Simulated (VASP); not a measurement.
The system is Fe2O3.

```
Fe O
1.0
     2.58766    1.49399    4.64695
    -2.58766    1.49399    4.64695
     0.00000   -2.98797    4.64695
Fe O
4 6
Direct
  0.35470 0.35470 0.35470
  0.14530 0.14530 0.14530
  0.64530 0.64530 0.64530
  0.85470 0.85470 0.85470
  0.55270 0.94730 0.25000
  0.25000 0.55270 0.94730
  0.94730 0.25000 0.55270
  0.44730 0.05270 0.75000
  0.75000 0.44730 0.05270
  0.05270 0.75000 0.44730
```

| Item | Value |
| --- | --- |
| Program | VASP 6.6.1 |
| Task | relaxation of cell and atoms |
| Functional | PBE |
| Potentials or basis | VASP PAW PBE potentials, release 64 (Fe, O) |
| Cutoff | 600 eV |
| k mesh | 6 × 6 × 6 |
| Occupations | gaussian, width 0.02 eV |
| Spin | collinear spin, ferromagnetic start |
| Starting moments | [4.39, 4.39, 4.39, 4.39, 0.41, 0.41, 0.41, 0.41, 0.41, 0.41] μB |
| Hubbard terms | Fe d U = 5.3 eV |

At the start: pressure -6.1 GPa; volume 10.78 Å³/atom.

Problem. Where does the relaxation end?

Solution. Over 7 steps the energy falls by 8.1 meV/atom and the volume is 10.42 Å³/atom (-3.3 %); space group R-3c (No. 167, to 0.1 Å) before and after; moment 20.00 μB per cell.

Step by step:
```csv
step,energy change (eV),largest force (eV/Å),pressure (GPa),volume (Å³)
1,0.0000,0.1814,-6.10,107.79
2,-0.0349,0.0894,5.25,101.51
3,-0.0754,0.1310,0.14,104.09
4,-0.0785,0.0734,0.08,104.12
5,-0.0800,0.0063,0.02,104.16
6,-0.0805,0.0020,-0.01,104.19
7,-0.0805,0.0038,-0.02,104.21
```

Final structure:
```
CELL_PARAMETERS angstrom
2.55382 1.47445 4.61232
-2.55382 1.47445 4.61232
0.00000 -2.94890 4.61232
ATOMIC_POSITIONS crystal
Fe 0.35325 0.35325 0.35325
Fe 0.14675 0.14675 0.14675
Fe 0.64675 0.64675 0.64675
Fe 0.85325 0.85325 0.85325
O 0.55425 0.94575 0.25000
O 0.25000 0.55425 0.94575
O 0.94575 0.25000 0.55425
O 0.44575 0.05425 0.75000
O 0.75000 0.44575 0.05425
O 0.05425 0.75000 0.44575
```

Caveat: the run started ferromagnetic, and an antiferromagnetic order may lie lower in energy.

Time and hardware: the PBE+U cell relaxation behind this (10 atoms in its input) needed 33 min of wall time on 4 MPI ranks of virtual AMD Turin. Command: `mpirun -np 4 vasp_std > vasp.out`. The host was shared with other jobs, which can slow a run.
